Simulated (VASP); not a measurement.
# SiO2 (P1) in VASP: single point with PBE

Aim: the single point of SiO2 with PBE.

Everything below comes from runs of VASP 6.6.1. Logs are shortened: lines on timing, memory, paths and dates and some standing lists are left out, and cuts for length are marked.

**1. The cell of the first run**

The typed cell holds 9 atoms: a = 5.284 Å, b = 5.284 Å, c = 5.284 Å, α = 97.60°, β = 97.60°, γ = 97.60°.

**2. Single point, PBE (atoms moved at random)**

Input file INCAR:

```
SYSTEM = SiO2
  PREC = Accurate
  ENCUT = 600
  EDIFF = 1E-6
  ISMEAR = -1
  SIGMA = 0.05
  LREAL = .False.
  LASPH = .True.
  NELM = 120
  ALGO = Normal
  ISIF = 2
  LWAVE = .False.
  LCHARG = .True.
  GGA = PE
  LELF = .True.
  LVHAR = .True.
  NBANDS = 34
  GGA_COMPAT = .False.
```

Input file KPOINTS:

```
Automatic mesh
0
Gamma
  5 5 5
  0 0 0
```

Input file POSCAR:

```
SiO2
1.0
    3.9755720963      2.2952976200      2.6165425814
   -3.9755720963      2.2952976200      2.6165425814
    0.0000000000     -4.5905952400      2.6165425814
Si O
3 6
Direct
    0.2980890000      0.5110380000      0.7171630000
    0.5019950000      0.7227960000      0.2819170000
    0.7249980000      0.2819900000      0.5059810000
    0.3288280000      0.6644120000     -0.0022880000
    0.6568850000     -0.0058240000      0.3173690000
    0.0031640000      0.3367770000      0.6622630000
    0.6933370000      0.4973980000      0.3190040000
    0.4936800000      0.3111360000      0.6927620000
    0.3165210000      0.6912430000      0.5048290000
```

Potentials or basis: VASP PAW PBE potentials, release 64 (Si, O).

Command:

```bash
cat potpaw_PBE.64/Si/POTCAR potpaw_PBE.64/O/POTCAR > POTCAR
mpirun -np 1 vasp_std > vasp.out
```

OUTCAR:

```text
SYSTEM = SiO2
   PREC = Accurate
   ENCUT = 600
   EDIFF = 1E-6
   ISMEAR = -1
   LREAL = .False.
   LASPH = .True.
   NELM = 120
   ISIF = 2
   GGA = PE

 ion  position               nearest neighbor table
   1  0.298  0.511  0.717-   9 1.57   4 1.57   8 1.58   6 1.67   2 2.95   3 2.97   2 3.04   3 3.11

   2  0.502  0.723  0.282-   5 1.53   4 1.62   9 1.64   7 1.68   1 2.95   1 3.04   3 3.05   3 3.05

   3  0.725  0.282  0.506-   6 1.56   7 1.61   5 1.67   8 1.68   1 2.97   2 3.05   2 3.05   1 3.11

   4  0.329  0.664  0.998-   1 1.57   2 1.62
   5  0.657  0.994  0.317-   2 1.53   3 1.67
   6  0.003  0.337  0.662-   3 1.56   1 1.67
   7  0.693  0.497  0.319-   3 1.61   2 1.68
   8  0.494  0.311  0.693-   1 1.58   3 1.68
   9  0.317  0.691  0.505-   1 1.57   2 1.64

  LATTYP: Found a trigonal (rhomboedric) cell.
 ALAT       =     5.2839246529
 COS(alpha) =    -0.1321814394

  Lattice vectors:

 A1 = (   3.9755720963,   2.2952976200,   2.6165425814)
 A2 = (  -3.9755720963,   2.2952976200,   2.6165425814)
 A3 = (   0.0000000000,  -4.5905952400,   2.6165425814)

Analysis of symmetry for initial positions (statically):
=====================================================================
 Subroutine PRICEL returns:
 Original cell was already a primitive cell.

 Routine SETGRP: Setting up the symmetry group for a
 trigonal (rhombohedral) supercell.

 Subroutine GETGRP returns: Found  1 space group operations
 (whereof  1 operations were pure point group operations)
 out of a pool of 12 trial point group operations.

The static configuration has the point symmetry C_1 .

Analysis of symmetry for dynamics (positions and initial velocities):
=====================================================================
 Subroutine PRICEL returns:
 Original cell was already a primitive cell.

 Routine SETGRP: Setting up the symmetry group for a
 trigonal (rhombohedral) supercell.

 Subroutine GETGRP returns: Found  1 space group operations
 (whereof  1 operations were pure point group operations)
 out of a pool of 12 trial point group operations.

The dynamic configuration has the point symmetry C_1 .

 Subroutine INISYM returns: Found  1 space group operations
 (whereof  1 operations are pure point group operations),
 and found     1 'primitive' translations

----------------------------------------------------------------------------------------

                                     Primitive cell

  volume of cell :     143.2576

  direct lattice vectors                    reciprocal lattice vectors
     3.975572096  2.295297620  2.616542581     0.125768063  0.072612225  0.127394576
    -3.975572096  2.295297620  2.616542581    -0.125768063  0.072612225  0.127394576
     0.000000000 -4.590595240  2.616542581     0.000000000 -0.145224450  0.127394576

  length of vectors
     5.283924653  5.283924653  5.283924653     0.193182605  0.193182605  0.193182605

  position of ions in fractional coordinates (direct lattice)
     0.298089000  0.511038000  0.717163000
     0.501995000  0.722796000  0.281917000
     0.724998000  0.281990000  0.505981000
     0.328828000  0.664412000  0.997712000
     0.656885000  0.994176000  0.317369000
     0.003164000  0.336777000  0.662263000
     0.693337000  0.497398000  0.319004000
     0.493680000  0.311136000  0.692762000
     0.316521000  0.691243000  0.504829000

  ion indices of the primitive-cell ions
   primitive index   ion index
                 1           1
                 2           2
                 3           3
                 4           4
                 5           5
                 6           6
                 7           7
                 8           8
                 9           9

----------------------------------------------------------------------------------------

 KPOINTS: Automatic mesh

Automatic generation of k-mesh.
 Grid dimensions read from file:
 generate k-points for:    5    5    5

 Generating k-lattice:

  Cartesian coordinates                     Fractional coordinates (reciprocal lattice)
     0.025153613  0.014522445  0.025478915     0.200000000  0.000000000  0.000000000
    -0.025153613  0.014522445  0.025478915     0.000000000  0.200000000  0.000000000
     0.000000000 -0.029044890  0.025478915     0.000000000  0.000000000  0.200000000

  Length of vectors
     0.038636521  0.038636521  0.038636521

  Shift w.r.t. Gamma in fractional coordinates (k-lattice)
     0.000000000  0.000000000  0.000000000

 Subroutine IBZKPT returns following result:
 ===========================================

 Found     63 irreducible k-points:

 Following reciprocal coordinates:
            Coordinates               Weight
  0.000000  0.000000  0.000000      1.000000
  0.200000  0.000000 -0.000000      2.000000
  0.000000  0.200000 -0.000000      2.000000
 -0.000000 -0.000000  0.200000      2.000000
  0.400000  0.000000 -0.000000      2.000000
  0.000000  0.400000 -0.000000      2.000000
[... 16 lines left out ...]
 -0.200000  0.200000  0.000000      2.000000
  0.200000  0.000000 -0.200000      2.000000
 [... further k-points ...]
   k-points           NKPTS =     63   k-points in BZ     NKDIM =     63   number of bands    NBANDS=     34
   number of dos      NEDOS =    301   number of ions     NIONS =      9
   total plane-waves  NPLWV =  74088
   dimension x,y,z NGX =    42 NGY =   42 NGZ =   42
   dimension x,y,z NGXF=    84 NGYF=   84 NGZF=   84
   ions per type =               3   6
   NGX,Y,Z   is equivalent  to a cutoff of  13.21, 13.21, 13.21 a.u.
   NGXF,Y,Z  is equivalent  to a cutoff of  26.43, 26.43, 26.43 a.u.
 SYSTEM =  SiO2
   PREC   = accura    normal or accurate (medium, high low for compatibility)
   ISTART =      0    job   : 0-new  1-cont  2-samecut
   ICHARG =      2    charge: 1-file 2-atom 10-const
   ISPIN  =      1    spin polarized calculation?
   LNONCOLLINEAR =      F non collinear calculations
   LSORBIT =      F    spin-orbit coupling
   LASPH  =      T    aspherical Exc in radial PAW
   ENCUT  =  600.0 eV  44.10 Ry    6.64 a.u.  10.55 10.55 10.55*2*pi/ulx,y,z
   NELM   =    120;   NELMIN=  2; NELMDL= -5     # of ELM steps
   EDIFF  = 0.1E-05   stopping-criterion for ELM
   LREAL  =      F    real-space projection
   EDIFFG = 0.1E-04   stopping-criterion for IOM
   NSW    =      0    number of steps for IOM
   IBRION =     -1    ionic relax: 0-MD 1-quasi-New 2-CG
   NFREE  =      0    steps in history (QN), initial steepest desc. (CG)
   ISIF   =      2    stress and relaxation
   ISYM   =      2    0-nonsym 1-usesym 2-fastsym
   POTIM  = 0.5000    time-step for ionic-motion
   TEBEG  =    0.0;   TEEND  =   0.0 temperature during run
   PSTRESS=    0.0 pullay stress
   NELECT =      48.0000    total number of electrons
   NUPDOWN=      -1.0000    fix difference up-down
   EMIN   =  10.00;   EMAX   =-10.00  energy-range for DOS
   EFERMI =   0.00;   METHOD = LEGACY
   ISMEAR =    -1;   SIGMA  =   0.05  broadening in eV -4-tet -1-fermi 0-gaus
   EFERMI_NEDOS =   21; number of points for ismear=-14 and -15
   IALGO  =     38    algorithm
   IMIX   =      4    mixing-type and parameters
     AMIX     =   0.40;   BMIX     =  1.00
     AMIX_MAG =   1.60;   BMIX_MAG =  1.00
  volume/ion in A,a.u.               =      15.92       107.42
  Fermi-wavevector in a.u.,A,eV,Ry     =   1.137058  2.148728 17.590989  1.292901
  Thomas-Fermi vector in A             =   2.273763
   LORBIT       =      0    0 simple, 1 ext, 2 COOP (PROOUT), +10 PAW based schemes
   GGA     = PE    functional components
   LHFCALC =     F    Hartree Fock is set to
   AEXX    =    0.0000 exact exchange contribution
   IVDW    =     0    specifies the selected vdW correction
   LEPSILON=     F    determine dielectric tensor
   LRPA    =     F    only Hartree local field effects (RPA)
 non-spin polarized calculation
  energy-cutoff  :      600.00
  volume of cell :      143.26
 maximum number of plane-waves:      4801
 NGX is ok and might be reduce to    42
   NGX = 21   NGY = 21   NGZ = 21

 number of electron      48.0000005 magnetization

 Free energy of the ion-electron system (eV)
  ---------------------------------------------------
  ext. energy  EPLUGINS =         0.00000000
  ---------------------------------------------------
  free energy    TOTEN  =       -70.41791485 eV

  energy without entropy =      -70.41791485  energy(sigma->0) =      -70.41791485

 E-fermi :   0.3344     XC(G=0):  -7.8151

 val. band max:       -0.7781354144   @ k =   0.2000   0.2000   0.2000
 cond. band min:       4.8639456570   @ k =   0.0000   0.0000   0.0000
 fundamental gap:      5.6420810715
 Fermi energy:         0.3344149515

 k-point     1 :       0.0000    0.0000    0.0000
  band No.  band energies     occupation
      1     -20.2145      2.00000
      2     -18.7935      2.00000
      3     -18.6243      2.00000
      4     -18.2935      2.00000
      5     -17.9686      2.00000
      6     -17.8013      2.00000
[... 26 lines left out ...]
     33      10.4067      0.00000
     34      10.4474      0.00000

 k-point     2 :       0.2000    0.0000   -0.0000
  band No.  band energies     occupation
      1     -20.1572      2.00000
      2     -18.9573      2.00000
      3     -18.5327      2.00000
      4     -18.2853      2.00000
      5     -18.0356      2.00000
      6     -17.7457      2.00000
[... 26 lines left out ...]
     33      10.3819      0.00000
     34      10.6733      0.00000

 k-point     3 :       0.0000    0.2000   -0.0000
  band No.  band energies     occupation
      1     -20.1472      2.00000
      2     -19.0329      2.00000
      3     -18.4459      2.00000
      4     -18.2850      2.00000
      5     -17.9758      2.00000
      6     -17.8290      2.00000
[... 26 lines left out ...]
     33      10.4383      0.00000
     34      10.6795      0.00000

 k-point     4 :      -0.0000   -0.0000    0.2000
  band No.  band energies     occupation
      1     -20.1395      2.00000
      2     -19.0127      2.00000
      3     -18.5329      2.00000
      4     -18.2811      2.00000
      5     -17.9685      2.00000
      6     -17.7789      2.00000
[... 26 lines left out ...]
     33      10.3909      0.00000
     34      10.5128      0.00000

 k-point     5 :       0.4000    0.0000   -0.0000
  band No.  band energies     occupation
      1     -20.0410      2.00000
      2     -19.1687      2.00000
      3     -18.4651      2.00000
      4     -18.2697      2.00000
      5     -18.0996      2.00000
      6     -17.6985      2.00000
[... 621 lines left out ...]
 k-point    22 :      -0.0000   -0.2000    0.4000
  band No.  band energies     occupation
      1     -19.9433      2.00000
      2     -19.2319      2.00000
      3     -18.6476      2.00000
      4     -18.2278      2.00000
      5     -17.9643      2.00000
      6     -17.7622      2.00000
[... 26 lines left out ...]
     33      10.5931      0.00000
     34      11.0225      0.00000

 k-point    23 :      -0.2000    0.2000    0.0000
  band No.  band energies     occupation
      1     -20.1209      2.00000
      2     -18.9069      2.00000
      3     -18.6427      2.00000
      4     -18.3013      2.00000
      5     -18.0153      2.00000
      6     -17.7576      2.00000
[... 26 lines left out ...]
     33      10.5995      0.00000
     34      10.7788      0.00000

 k-point    24 :       0.2000    0.0000   -0.2000
  band No.  band energies     occupation
      1     -20.1075      2.00000
      2     -18.9474      2.00000
      3     -18.6402      2.00000
      4     -18.3009      2.00000
      5     -17.9999      2.00000
      6     -17.7475      2.00000
[... 26 lines left out ...]
     33      10.4750      0.00000
     34      10.8215      0.00000

 [... further k-points ...]

------------------------ aborting loop because EDIFF is reached ----------------------------------------

  FORCE on cell =-STRESS in cart. coord.  units (eV):
  Direction    XX          YY          ZZ          XY          YZ          ZX
  --------------------------------------------------------------------------------------
  -------------------------------------------------------------------------------------
  Total        3.7021642      5.8113859      5.7806619     -2.4639557      0.6268812     -0.2848097
  in kB       41.4045969     64.9939003     64.6502862    -27.5566091      7.0109703     -3.1852808
  external PRESSURE =      57.0162611 kB  Pullay stress =       0.0000000 kB

 VOLUME and BASIS-vectors are now :
 -----------------------------------------------------------------------------
  energy-cutoff  :      600.00
  volume of cell :      143.26
      direct lattice vectors                 reciprocal lattice vectors
     3.975572096  2.295297620  2.616542581     0.125768063  0.072612225  0.127394576
    -3.975572096  2.295297620  2.616542581    -0.125768063  0.072612225  0.127394576
     0.000000000 -4.590595240  2.616542581     0.000000000 -0.145224450  0.127394576

 POSITION                                       TOTAL-FORCE (eV/Angst)
 -----------------------------------------------------------------------------------
     -0.84659     -1.43502      3.99360        -0.508440     -1.672432     -2.359591
     -0.87781      1.51709      3.94237         2.204365     -2.223099     -2.549490
      1.76121     -0.01142      3.95875        -1.456094     -0.498852     -1.969833
     -1.33414     -2.30031      5.20941        -0.506792     -0.941131      1.406033
     -1.34092      2.33276      5.15048        -1.419670      1.522568      3.878955
     -1.32630     -2.25992      2.62231         1.284252     -0.014144      1.599749
      0.77897      1.26867      3.95030        -1.294801      1.138963     -0.154425
      0.72572     -1.33290      3.91848         2.911955      0.684094      0.095619
     -1.48973     -0.00435      3.95776        -1.214774      2.004033      0.052983
 -----------------------------------------------------------------------------------
    total drift:                                0.000298      0.001146     -0.000655

  FREE ENERGIE OF THE ION-ELECTRON SYSTEM (eV)
  ---------------------------------------------------
  free  energy   TOTEN  =       -70.4179148517 eV

  energy  without entropy=      -70.4179148516  energy(sigma->0) =      -70.41791485
```

Wall time 6.5 min (1 thread of Oxide Virtual Turin-like, shared host); peak memory 0.39 GiB.

Results:

| Item | Value |
| --- | --- |
| Free energy | -70.4179 eV |
| Pressure | 5.7 GPa |
| Largest force | 4.402 eV/Å |
| Band gap on the k mesh | 5.64 eV (least direct gap 5.71 eV) |

Forces on the atoms (eV/Å):
```
Si  -0.508 -1.672 -2.360
Si   2.204 -2.223 -2.549
Si  -1.456 -0.499 -1.970
O   -0.507 -0.941  1.406
O   -1.420  1.523  3.879
O    1.284 -0.014  1.600
O   -1.295  1.139 -0.154
O    2.912  0.684  0.096
O   -1.215  2.004  0.053
```

Caveat: the cell differs from its parent crystal (atoms moved at random); the cell stands under pressure; forces of over 1 eV/Å act on the atoms, so gaps and moduli don't describe the material at rest. A k mesh can miss the band edges.
